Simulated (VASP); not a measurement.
## Zn: single point with PBEsol

The system is Zn.

```
CELL_PARAMETERS angstrom
5.34000 0.00000 0.00000
-1.33500 2.31229 0.00000
0.00000 0.00000 4.96600
ATOMIC_POSITIONS crystal
Zn 0.15121 0.66070 0.23135
Zn 0.62386 0.57706 0.22178
Zn 0.33750 0.26382 0.75621
Zn 0.81833 0.40120 0.75502
```

| Quantity | Value |
| --- | --- |
| Program | VASP 6.6.1 |
| Task | single point |
| Functional | PBEsol |
| Potentials or basis | VASP PAW PBE potentials, release 64 (Zn) |
| Cutoff | 400 eV |
| k mesh | 4 × 8 × 4 |
| Occupations | fermi-dirac, width 0.08 eV |
| Spin | no spin polarisation |
| Dipole correction | no |
| Further INCAR settings | ALGO = Normal; EDIFF = 1e-06; NBANDS = 32 |

- Pressure: -3.2 GPa
- Largest force: 0.898 eV/Å
- Band gap on the k mesh: zero (bands 24 and 25 overlap by 3.65 eV)

Forces in eV/Å, atoms in the order of the input:
```
Zn  -0.438 -0.485  0.225
Zn   0.460  0.556  0.381
Zn  -0.824  0.083 -0.350
Zn   0.802 -0.153 -0.257
```

Stress tensor (GPa, compression positive):
```
-0.48  1.00  0.01
 1.00 -2.61  0.18
 0.01  0.18 -6.47
```

Levels at points of the mesh, in eV from the Fermi level:
```tsv
k point	band 21	band 22	band 23	band 24	band 25	band 26	band 27	band 28
(0.00, 0.00, 0.00)	-6.76	-3.47	-2.97	-2.60	-2.08	2.92	3.94	4.02
(0.50, 0.00, 0.00)	-6.94	-6.88	-1.91	-1.58	-1.26	-0.75	6.73	6.94
(0.00, 0.50, 0.00)	-2.95	-2.61	-2.17	-1.71	2.42	2.87	3.24	3.71
(0.50, 0.50, 0.00)	-4.03	-4.02	1.21	1.56	1.93	2.58	3.14	3.25
(0.00, 0.00, 0.50)	-6.85	-6.76	-1.84	-1.78	0.36	0.39	4.17	5.19
(0.50, 0.00, 0.50)	-6.48	-6.17	-5.96	-5.63	5.70	6.15	6.60	6.88
(0.00, 0.50, 0.50)	-1.97	-1.79	-1.65	-1.51	0.10	0.13	0.24	0.44
(0.50, 0.50, 0.50)	-3.05	-2.73	-2.43	-2.09	3.48	3.93	4.25	4.67
```

Wall time 49 s on 1 thread of Intel(R) Xeon(R) Platinum 8375C CPU @ 2.90GHz (Ice Lake), with other jobs on the host, peak memory 0.19 GiB.

Caveat: the stress differs along the axes, from -6 to -0 GPa; the PAW data sets were made with another functional, which shifts forces and pressure a little.
